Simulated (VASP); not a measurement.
# YSi5 (an interface model) in VASP: single point with LDA

Aim: the single point of YSi5 (an interface model) with LDA.

All numbers are computed with VASP 6.6.1; they aren't measurements. Logs are shortened: lines on timing, memory, paths and dates and some standing lists are left out, and cuts for length are marked.

### 1 The cell of the first run

The cell holds layers of an interface, 12 atoms: a = 3.820 Å, b = 3.820 Å, c = 17.674 Å, α = 90.00°, β = 90.00°, γ = 120.00°.

### 2 Single point, LDA

INCAR reads:

```
  PREC = Accurate
  ENCUT = 400
  EDIFF = 1E-6
  ISMEAR = 0
  SIGMA = 0.1
  LREAL = False
  LASPH = True
  NELM = 120
  ALGO = Normal
  ISIF = 2
  LWAVE = False
  LCHARG = False
  NBANDS = 43
  GGA_COMPAT = False
```

KPOINTS reads:

```
Automatic mesh
0
Gamma
  9 9 2
```

POSCAR reads:

```
YSi5
1.0
    3.8197500128      0.0000000000      0.0000000000
   -1.9098750064      3.3080005472      0.0000000000
    0.0000000000      0.0000000000     17.6737942056
Si Y
10 2
Direct
    0.3333333333      0.6666666667      0.0282904731
    0.0000000000      1.0000000000      0.0724068183
    0.0000000000      1.0000000000      0.2047558540
   -0.3333333333      1.3333333333      0.2488721992
   -0.3333333333      1.3333333333      0.3812212348
   -0.6666666667      1.6666666667      0.4253375800
   -0.6666666667      1.6666666667      0.5543421375
   -0.3333333333      1.3333333333      0.5543421375
   -0.6666666667      1.6666666667      0.7831730374
   -0.3333333333      1.3333333333      0.7831730374
   -1.0000000000      1.0000000000      0.6687575874
   -1.0000000000      1.0000000000      0.8975884873
```

Potentials or basis: VASP PAW LDA potentials, release 64 (Si, Y_sv).

Launch:

```console
$ cat potpaw_LDA.64/Si/POTCAR potpaw_LDA.64/Y_sv/POTCAR > POTCAR
$ mpirun -np 1 vasp_std > vasp.out
```

OUTCAR:

```text
PREC = Accurate
   ENCUT = 400
   EDIFF = 1E-6
   ISMEAR = 0
   LREAL = False
   LASPH = True
   NELM = 120
   ISIF = 2

 ion  position               nearest neighbor table
   1  0.333  0.667  0.028-   2 2.34   2 2.34   2 2.34  12 3.19  12 3.19  12 3.19
   2  0.000  0.000  0.072-   1 2.34   1 2.34   1 2.34   3 2.34  12 3.09
   3  0.000  0.000  0.205-   4 2.34   4 2.34   4 2.34   2 2.34
   4  0.667  0.333  0.249-   5 2.34   3 2.34   3 2.34   3 2.34
   5  0.667  0.333  0.381-   4 2.34   6 2.34   6 2.34   6 2.34   8 3.06
   6  0.333  0.667  0.425-   7 2.28   5 2.34   5 2.34   5 2.34
   7  0.333  0.667  0.554-   8 2.21   8 2.21   8 2.21   6 2.28  11 2.99  11 2.99  11 2.99
   8  0.667  0.333  0.554-   7 2.21   7 2.21   7 2.21  11 2.99  11 2.99  11 2.99   5 3.06
   9  0.333  0.667  0.783-  10 2.21  10 2.21  10 2.21  12 2.99  12 2.99  12 2.99  11 2.99  11 2.99
                            11 2.99
  10  0.667  0.333  0.783-   9 2.21   9 2.21   9 2.21  12 2.99  12 2.99  12 2.99  11 2.99  11 2.99
                            11 2.99
  11  0.000  0.000  0.669-   7 2.99   8 2.99   8 2.99   7 2.99   8 2.99   7 2.99   9 2.99  10 2.99
                            10 2.99   9 2.99   9 2.99  10 2.99  12 4.04
  12  0.000  0.000  0.898-   9 2.99  10 2.99  10 2.99   9 2.99  10 2.99   9 2.99   2 3.09   1 3.19
                             1 3.19   1 3.19  11 4.04

  LATTYP: Found a hexagonal cell.
 ALAT       =     3.8197500128
 C/A-ratio  =     4.6269504932

  Lattice vectors:

 A1 = (   3.8197500128,   0.0000000000,   0.0000000000)
 A2 = (  -1.9098750064,   3.3080005472,   0.0000000000)
 A3 = (   0.0000000000,   0.0000000000,  17.6737942056)

Analysis of symmetry for initial positions (statically):
=====================================================================
 Subroutine PRICEL returns:
 Original cell was already a primitive cell.

 Routine SETGRP: Setting up the symmetry group for a
 hexagonal supercell.

 Subroutine GETGRP returns: Found  6 space group operations
 (whereof  6 operations were pure point group operations)
 out of a pool of 24 trial point group operations.

The static configuration has the point symmetry C_3v.

Analysis of symmetry for dynamics (positions and initial velocities):
=====================================================================
 Subroutine PRICEL returns:
 Original cell was already a primitive cell.

 Routine SETGRP: Setting up the symmetry group for a
 hexagonal supercell.

 Subroutine GETGRP returns: Found  6 space group operations
 (whereof  6 operations were pure point group operations)
 out of a pool of 24 trial point group operations.

The dynamic configuration has the point symmetry C_3v.

 Subroutine INISYM returns: Found  6 space group operations
 (whereof  6 operations are pure point group operations),
 and found     1 'primitive' translations

----------------------------------------------------------------------------------------

                                     Primitive cell

  volume of cell :     223.3214

  direct lattice vectors                    reciprocal lattice vectors
     3.819750013  0.000000000  0.000000000     0.261797237  0.151148705  0.000000000
    -1.909875006  3.308000547  0.000000000     0.000000000  0.302297411  0.000000000
     0.000000000  0.000000000 17.673794206     0.000000000  0.000000000  0.056580946

  length of vectors
     3.819750013  3.819750013 17.673794206     0.302297411  0.302297411  0.056580946

  position of ions in fractional coordinates (direct lattice)
     0.333333333  0.666666667  0.028290473
     0.000000000  0.000000000  0.072406818
     0.000000000  0.000000000  0.204755854
     0.666666667  0.333333333  0.248872199
     0.666666667  0.333333333  0.381221235
     0.333333333  0.666666667  0.425337580
     0.333333333  0.666666667  0.554342138
     0.666666667  0.333333333  0.554342138
     0.333333333  0.666666667  0.783173037
     0.666666667  0.333333333  0.783173037
     0.000000000  0.000000000  0.668757587
     0.000000000  0.000000000  0.897588487

  ion indices of the primitive-cell ions
   primitive index   ion index
                 1           1
                 2           2
                 3           3
                 4           4
                 5           5
                 6           6
                 7           7
                 8           8
                 9           9
                10          10
                11          11
                12          12

----------------------------------------------------------------------------------------

 KPOINTS: Automatic mesh

Automatic generation of k-mesh.
 Grid dimensions read from file:
 generate k-points for:    9    9    2

 Generating k-lattice:

  Cartesian coordinates                     Fractional coordinates (reciprocal lattice)
     0.029088582  0.016794301  0.000000000     0.111111111  0.000000000  0.000000000
     0.000000000  0.033588601  0.000000000     0.000000000  0.111111111  0.000000000
     0.000000000  0.000000000  0.028290473     0.000000000  0.000000000  0.500000000

  Length of vectors
     0.033588601  0.033588601  0.028290473

  Shift w.r.t. Gamma in fractional coordinates (k-lattice)
     0.000000000  0.000000000  0.000000000

 Subroutine IBZKPT returns following result:
 ===========================================

 Found     24 irreducible k-points:

 Following reciprocal coordinates:
            Coordinates               Weight
  0.000000  0.000000  0.000000      1.000000
  0.111111 -0.000000  0.000000      6.000000
  0.222222 -0.000000  0.000000      6.000000
  0.333333 -0.000000  0.000000      6.000000
  0.444444 -0.000000  0.000000      6.000000
  0.111111  0.111111  0.000000      6.000000
[... 16 lines left out ...]
  0.333333  0.222222  0.500000     12.000000
  0.333333  0.333333  0.500000      2.000000
   k-points           NKPTS =     24   k-points in BZ     NKDIM =     24   number of bands    NBANDS=     43
   number of dos      NEDOS =    301   number of ions     NIONS =     12
   total plane-waves  NPLWV =  94080
   dimension x,y,z NGX =    28 NGY =   28 NGZ =  120
   dimension x,y,z NGXF=    56 NGYF=   56 NGZF=  240
   ions per type =              10   2
   NGX,Y,Z   is equivalent  to a cutoff of  12.19, 12.19, 11.29 a.u.
   NGXF,Y,Z  is equivalent  to a cutoff of  24.37, 24.37, 22.58 a.u.
 SYSTEM =  unknown system
   PREC   = accura    normal or accurate (medium, high low for compatibility)
   ISTART =      0    job   : 0-new  1-cont  2-samecut
   ICHARG =      2    charge: 1-file 2-atom 10-const
   ISPIN  =      1    spin polarized calculation?
   LNONCOLLINEAR =      F non collinear calculations
   LSORBIT =      F    spin-orbit coupling
   LASPH  =      T    aspherical Exc in radial PAW
   ENCUT  =  400.0 eV  29.40 Ry    5.42 a.u.   6.23  6.23 28.82*2*pi/ulx,y,z
   NELM   =    120;   NELMIN=  2; NELMDL= -5     # of ELM steps
   EDIFF  = 0.1E-05   stopping-criterion for ELM
   LREAL  =      F    real-space projection
   EDIFFG = 0.1E-04   stopping-criterion for IOM
   NSW    =      0    number of steps for IOM
   IBRION =     -1    ionic relax: 0-MD 1-quasi-New 2-CG
   NFREE  =      0    steps in history (QN), initial steepest desc. (CG)
   ISIF   =      2    stress and relaxation
   ISYM   =      2    0-nonsym 1-usesym 2-fastsym
   POTIM  = 0.5000    time-step for ionic-motion
   TEBEG  =    0.0;   TEEND  =   0.0 temperature during run
   PSTRESS=    0.0 pullay stress
   NELECT =      62.0000    total number of electrons
   NUPDOWN=      -1.0000    fix difference up-down
   EMIN   =  10.00;   EMAX   =-10.00  energy-range for DOS
   EFERMI =   0.00;   METHOD = LEGACY
   ISMEAR =     0;   SIGMA  =   0.10  broadening in eV -4-tet -1-fermi 0-gaus
   EFERMI_NEDOS =   21; number of points for ismear=-14 and -15
   IALGO  =     38    algorithm
   IMIX   =      4    mixing-type and parameters
     AMIX     =   0.40;   BMIX     =  1.00
     AMIX_MAG =   1.60;   BMIX_MAG =  1.00
  volume/ion in A,a.u.               =      18.61       125.59
  Fermi-wavevector in a.u.,A,eV,Ry     =   1.067977  2.018184 15.518467  1.140575
  Thomas-Fermi vector in A             =   2.203611
   LORBIT       =      0    0 simple, 1 ext, 2 COOP (PROOUT), +10 PAW based schemes
   GGA     = CA    functional components
   LHFCALC =     F    Hartree Fock is set to
   AEXX    =    0.0000 exact exchange contribution
   IVDW    =     0    specifies the selected vdW correction
   LEPSILON=     F    determine dielectric tensor
   LRPA    =     F    only Hartree local field effects (RPA)
 non-spin polarized calculation
 Gauss-broadening in eV      SIGMA  =   0.10
  energy-cutoff  :      400.00
  volume of cell :      223.32
 maximum number of plane-waves:      4080
 NGX is ok and might be reduce to    28

 number of electron      61.9999997 magnetization

 Free energy of the ion-electron system (eV)
  ---------------------------------------------------
  ext. energy  EPLUGINS =         0.00000000
  ---------------------------------------------------
  free energy    TOTEN  =       -75.67353136 eV

  energy without entropy =      -75.65113016  energy(sigma->0) =      -75.66233076

 E-fermi :   6.9924     XC(G=0): -10.3298

 val. band max:        6.9912080890   @ k =   0.4444   0.1111   0.5000
 cond. band min:       6.9969772990   @ k =   0.1111  -0.0000   0.0000
 fundamental gap:      0.0057692100
 Fermi energy:         6.9923530438

 k-point     1 :       0.0000    0.0000    0.0000
  band No.  band energies     occupation
      1     -35.5567      2.00000
      2     -35.1611      2.00000
      3     -15.8707      2.00000
      4     -15.5675      2.00000
      5     -15.5675      2.00000
      6     -15.5392      2.00000
[... 35 lines left out ...]
     42       9.2755      0.00000
     43       9.5482      0.00000
[... 1017 lines left out ...]
      3     -15.7932      2.00000
      4     -15.7616      2.00000
      5     -15.7579      2.00000
      6     -15.4624      2.00000
[... 35 lines left out ...]
     42      10.8825      0.00000
     43      10.8977      0.00000

------------------------ aborting loop because EDIFF is reached ----------------------------------------

  FORCE on cell =-STRESS in cart. coord.  units (eV):
  Direction    XX          YY          ZZ          XY          YZ          ZX
  --------------------------------------------------------------------------------------
  -------------------------------------------------------------------------------------
  Total        8.1971057      8.1971057      0.5285865      0.0000000      0.0000000      0.0000000
  in kB       58.8085961     58.8085961      3.7922445      0.0000000      0.0000000      0.0000000
  external PRESSURE =      40.4698123 kB  Pullay stress =       0.0000000 kB

 VOLUME and BASIS-vectors are now :
 -----------------------------------------------------------------------------
  energy-cutoff  :      400.00
  volume of cell :      223.32
      direct lattice vectors                 reciprocal lattice vectors
     3.819750013  0.000000000  0.000000000     0.261797237  0.151148705  0.000000000
    -1.909875006  3.308000547  0.000000000     0.000000000  0.302297411  0.000000000
     0.000000000  0.000000000 17.673794206     0.000000000  0.000000000  0.056580946

 POSITION                                       TOTAL-FORCE (eV/Angst)
 -----------------------------------------------------------------------------------
     -0.00000      2.20533      0.50000         0.000000     -0.000000     -1.157768
      0.00000      0.00000      1.27970         0.000000     -0.000000      0.487698
      0.00000      0.00000      3.61881         0.000000     -0.000000      0.056996
      1.90988      1.10267      4.39852         0.000000     -0.000000     -0.192443
      1.90988      1.10267      6.73763         0.000000     -0.000000     -0.013373
     -0.00000      2.20533      7.51733        -0.000000      0.000000     -1.150706
     -0.00000      2.20533      9.79733         0.000000     -0.000000      0.281783
      1.90988      1.10267      9.79733        -0.000000      0.000000      0.657703
     -0.00000      2.20533     13.84164        -0.000000      0.000000     -0.049442
      1.90988      1.10267     13.84164         0.000000     -0.000000      0.306081
      0.00000      0.00000     11.81948         0.000000     -0.000000      0.741628
      0.00000      0.00000     15.86379         0.000000     -0.000000      0.031842
 -----------------------------------------------------------------------------------
    total drift:                                0.000000      0.000000     -0.000192

  FREE ENERGIE OF THE ION-ELECTRON SYSTEM (eV)
  ---------------------------------------------------
  free  energy   TOTEN  =       -75.6735313584 eV

  energy  without entropy=      -75.6511301650  energy(sigma->0) =      -75.66233076
```

Wall time 5.2 min (1 thread of Intel Xeon 8481C, shared host); peak memory 0.31 GiB.

Results:

| Property | Result |
| --- | --- |
| Free energy | -75.6735 eV |
| Pressure | 4.0 GPa |
| Largest force | 1.158 eV/Å |
| Band gap on the k mesh | zero (bands 31 and 32 overlap by 0.94 eV) |

Forces on the atoms (eV/Å):
```
Si   0.000  0.000 -1.158
Si   0.000  0.000  0.488
Si   0.000  0.000  0.057
Si   0.000  0.000 -0.192
Si   0.000  0.000 -0.013
Si   0.000  0.000 -1.151
Si   0.000  0.000  0.282
Si   0.000  0.000  0.658
Si   0.000  0.000 -0.049
Si   0.000  0.000  0.306
Y    0.000  0.000  0.742
Y    0.000  0.000  0.032
```

Levels at points of the mesh, in eV from the Fermi level:
| k point | band 28 | band 29 | band 30 | band 31 | band 32 | band 33 | band 34 | band 35 |
| --- | --- | --- | --- | --- | --- | --- | --- | --- |
| (0.00, 0.00, 0.00) | -0.58 | -0.58 | -0.51 | -0.51 | -0.30 | 0.50 | 0.69 | 0.78 |
| (0.00, 0.00, 0.50) | -0.63 | -0.54 | -0.47 | -0.47 | 0.01 | 0.44 | 0.60 | 0.77 |
